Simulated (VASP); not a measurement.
# Pb2O (I4_1/amd) in VASP: notebook

Pb2O is run at these levels: PBE; tasks: single point.

All numbers are computed with VASP 6.6.1; they aren't measurements. Logs are shortened: lines on timing, memory, paths and dates and some standing lists are left out, and cuts for length are marked.

## Step 1: The cell of the first run

Symmetry: I4_1/amd, No. 141, tetragonal system. The conventional cell has a = 5.333 Å, b = 5.333 Å, c = 9.576 Å, α = 90.00°, β = 90.00°, γ = 90.00°. Pb (site symmetry 2mm) has 3 O at 2.49 to 2.67 Å within 3.3 Å. Within 3.3 Å of O (site symmetry -4m2) lie 6 Pb at 2.49 to 2.67 Å.

## Step 2: Single point, PBE

Input file INCAR:

```
  ALGO = Normal
  EDIFF = 1E-7
  ENCUT = 520
  GGA = PE
  ISIF = 2
  ISMEAR = 0
  LASPH = T
  LCHARG = F
  LREAL = F
  LWAVE = F
  NBANDS = 43
  NELM = 100
  PREC = Accurate
  SIGMA = 0.1
```

Input file KPOINTS:

```
k-points
0
Gamma
  6 6 6
```

Input file POSCAR:

```
Pb2O
1.0
   -2.6662706546      2.6662706546      4.7878449108
    2.6662706546     -2.6662706546      4.7878449108
    2.6662706546      2.6662706546     -4.7878449108
Pb O
4 2
Direct
    0.2605512423      0.2605512423      0.0000000000
    1.0105512423      0.5105512423      0.5000000000
    0.4894487577     -0.0105512423      0.5000000000
    0.7394487577      0.7394487577      0.0000000000
    0.0000000000      0.0000000000      0.0000000000
    0.7500000000      0.2500000000      0.5000000000
```

Potentials or basis: VASP PAW PBE potentials, release 64 (Pb_d, O).

On the command line:

```bash
$ cat potpaw_PBE.64/Pb_d/POTCAR potpaw_PBE.64/O/POTCAR > POTCAR
$ mpirun -np 1 vasp_std > vasp.out
```

OUTCAR:

```text
EDIFF = 1E-7
   ENCUT = 520
   GGA = PE
   ISIF = 2
   ISMEAR = 0
   LASPH = T
   LREAL = F
   NELM = 100
   PREC = Accurate

 ion  position               nearest neighbor table
   1  0.261  0.261  0.000-   5 2.49   6 2.67   6 2.67   3 3.45   3 3.45   2 3.58   2 3.58   2 3.58
                             2 3.58   3 3.72   3 3.72   4 3.78   4 3.78   4 3.78   4 3.78
   2  0.011  0.511  0.500-   6 2.49   5 2.67   5 2.67   4 3.45   4 3.45   1 3.58   1 3.58   1 3.58
                             1 3.58   4 3.72   4 3.72   3 3.78   3 3.78   3 3.78   3 3.78
   3  0.489  0.989  0.500-   6 2.49   5 2.67   5 2.67   1 3.45   1 3.45   4 3.58   4 3.58   4 3.58
                             4 3.58   1 3.72   1 3.72   2 3.78   2 3.78   2 3.78   2 3.78
   4  0.739  0.739  0.000-   5 2.49   6 2.67   6 2.67   2 3.45   2 3.45   3 3.58   3 3.58   3 3.58
                             3 3.58   2 3.72   2 3.72   1 3.78   1 3.78   1 3.78   1 3.78
   5  0.000  0.000  0.000-   1 2.49   4 2.49   3 2.67   2 2.67   2 2.67   3 2.67
   6  0.750  0.250  0.500-   2 2.49   3 2.49   1 2.67   4 2.67   1 2.67   4 2.67

  LATTYP: Found a body centered tetragonal cell.
 ALAT       =     5.3325413092
 C/A-ratio  =     1.7957085124

  Lattice vectors:

 A1 = (  -2.6662706546,   2.6662706546,   4.7878449108)
 A2 = (   2.6662706546,  -2.6662706546,   4.7878449108)
 A3 = (   2.6662706546,   2.6662706546,  -4.7878449108)

Analysis of symmetry for initial positions (statically):
=====================================================================
 Subroutine PRICEL returns:
 Original cell was already a primitive cell.

 Routine SETGRP: Setting up the symmetry group for a
 body centered tetragonal supercell.

 Subroutine GETGRP returns: Found 16 space group operations
 (whereof  8 operations were pure point group operations)
 out of a pool of 16 trial point group operations.

The static configuration has the point symmetry D_2d.
 The point group associated with its full space group is D_4h.

Analysis of symmetry for dynamics (positions and initial velocities):
=====================================================================
 Subroutine PRICEL returns:
 Original cell was already a primitive cell.

 Routine SETGRP: Setting up the symmetry group for a
 body centered tetragonal supercell.

 Subroutine GETGRP returns: Found 16 space group operations
 (whereof  8 operations were pure point group operations)
 out of a pool of 16 trial point group operations.

The dynamic configuration has the point symmetry D_2d.
 The point group associated with its full space group is D_4h.

 Subroutine INISYM returns: Found 16 space group operations
 (whereof  8 operations are pure point group operations),
 and found     1 'primitive' translations
[... 104 lines left out ...]
   LREAL  =      F    real-space projection
   EDIFFG = 0.1E-05   stopping-criterion for IOM
   NSW    =      0    number of steps for IOM
   IBRION =     -1    ionic relax: 0-MD 1-quasi-New 2-CG
   NFREE  =      0    steps in history (QN), initial steepest desc. (CG)
   ISIF   =      2    stress and relaxation
   ISYM   =      2    0-nonsym 1-usesym 2-fastsym
   POTIM  = 0.5000    time-step for ionic-motion
   TEBEG  =    0.0;   TEEND  =   0.0 temperature during run
   PSTRESS=    0.0 pullay stress
   NELECT =      68.0000    total number of electrons
   NUPDOWN=      -1.0000    fix difference up-down
   EMIN   =  10.00;   EMAX   =-10.00  energy-range for DOS
   EFERMI =   0.00;   METHOD = LEGACY
   ISMEAR =     0;   SIGMA  =   0.10  broadening in eV -4-tet -1-fermi 0-gaus
   EFERMI_NEDOS =   21; number of points for ismear=-14 and -15
   IALGO  =     38    algorithm
   IMIX   =      4    mixing-type and parameters
     AMIX     =   0.40;   BMIX     =  1.00
     AMIX_MAG =   1.60;   BMIX_MAG =  1.00
  volume/ion in A,a.u.               =      22.69       153.13
  Fermi-wavevector in a.u.,A,eV,Ry     =   1.298898  2.454561 22.954870  1.687135
  Thomas-Fermi vector in A             =   2.430196
   LORBIT       =      0    0 simple, 1 ext, 2 COOP (PROOUT), +10 PAW based schemes
   GGA     = PE    functional components
   LHFCALC =     F    Hartree Fock is set to
   AEXX    =    0.0000 exact exchange contribution
   IVDW    =     0    specifies the selected vdW correction
   LEPSILON=     F    determine dielectric tensor
   LRPA    =     F    only Hartree local field effects (RPA)
 non-spin polarized calculation
 Gauss-broadening in eV      SIGMA  =   0.10
  energy-cutoff  :      520.00
  volume of cell :      136.15
 maximum number of plane-waves:      3686
 NGX is ok and might be reduce to    48

 number of electron      67.9999993 magnetization

 Free energy of the ion-electron system (eV)
  ---------------------------------------------------
  ext. energy  EPLUGINS =         0.00000000
  ---------------------------------------------------
  free energy    TOTEN  =       -27.30706373 eV

  energy without entropy =      -27.29811944  energy(sigma->0) =      -27.30259159

 E-fermi :   6.8334     XC(G=0): -10.2942

 val. band max:        6.7751215664   @ k =   0.1667   0.1667   0.0000
 cond. band min:       6.8461581917   @ k =   0.3333   0.1667   0.0000
 fundamental gap:      0.0710366253
 Fermi energy:         6.8334170726

 k-point     1 :       0.0000    0.0000    0.0000
  band No.  band energies     occupation
      1     -11.5746      2.00000
      2     -11.4844      2.00000
      3     -10.2788      2.00000
      4     -10.2286      2.00000
      5     -10.2286      2.00000
      6     -10.1757      2.00000
[... 1093 lines left out ...]
     42      11.4987      0.00000
     43      12.3086      0.00000

 [... further k-points ...]
[... 5 lines left out ...]
  --------------------------------------------------------------------------------------
  -------------------------------------------------------------------------------------
  Total       -0.0365374     -0.0365374     -0.0407780      0.0000000      0.0000000      0.0000000
  in kB       -0.4299711     -0.4299711     -0.4798750      0.0000000      0.0000000      0.0000000
  external PRESSURE =      -0.4466057 kB  Pullay stress =       0.0000000 kB

 VOLUME and BASIS-vectors are now :
 -----------------------------------------------------------------------------
  energy-cutoff  :      520.00
  volume of cell :      136.15
      direct lattice vectors                 reciprocal lattice vectors
    -2.666270655  2.666270655  4.787844911     0.000000000  0.187527849  0.104431119
     2.666270655 -2.666270655  4.787844911     0.187527849  0.000000000  0.104431119
     2.666270655  2.666270655 -4.787844911     0.187527849  0.187527849  0.000000000

 POSITION                                       TOTAL-FORCE (eV/Angst)
 -----------------------------------------------------------------------------------
      0.00000      0.00000      2.49496         0.000000     -0.000000      0.004009
      2.66627      0.00000      0.10104        -0.000000      0.000000      0.004009
      2.66627      0.00000      4.68681        -0.000000      0.000000     -0.004009
      0.00000      0.00000      7.08073         0.000000     -0.000000     -0.004009
      0.00000      0.00000      0.00000        -0.000000     -0.000000     -0.000000
      0.00000      2.66627      2.39392        -0.000000     -0.000000     -0.000000
 -----------------------------------------------------------------------------------
    total drift:                                0.000000      0.000000     -0.000000

  FREE ENERGIE OF THE ION-ELECTRON SYSTEM (eV)
  ---------------------------------------------------
  free  energy   TOTEN  =       -27.3070637310 eV

  energy  without entropy=      -27.2981194435  energy(sigma->0) =      -27.30259159
```

stdout:

```text
POSCAR found type information on POSCAR PbO
 POSCAR found :  2 types and       6 ions
 scaLAPACK will be used
 LDA part: xc-table for (Slater+PW92), standard interpolation
 POSCAR, INCAR and KPOINTS ok, starting setup
 FFT: planning ... GRIDC
 FFT: planning ... GRID_SOFT
 FFT: planning ... GRID
 WAVECAR not read
 entering main loop
```

Run time: 4.5 min. Hardware: 1 thread of Intel Xeon Platinum 8259CL at 2.50GHz (Skylake/Cascade Lake), shared host; peak memory 0.38 GiB.

What came out:

| Quantity | Value |
| --- | --- |
| Free energy | -27.3071 eV |
| Pressure | 0.0 GPa |
| Largest force | 0.004 eV/Å |
| Band gap on the k mesh | zero (bands 34 and 35 overlap by 0.43 eV) |

Forces in eV/Å, atoms in the order of the input:
```
Pb   0.000  0.000  0.004
Pb   0.000  0.000  0.004
Pb   0.000  0.000 -0.004
Pb   0.000  0.000 -0.004
O    0.000  0.000  0.000
O    0.000  0.000  0.000
```

Caveat: semilocal functionals underestimate gaps, and a narrow one can read as zero; spin-orbit coupling is left out, which moves the levels of the heavy elements.

(Continued in part 2 of 2.)

The gap in the log of VASP goes by the Fermi energy; the results here count the filled bands.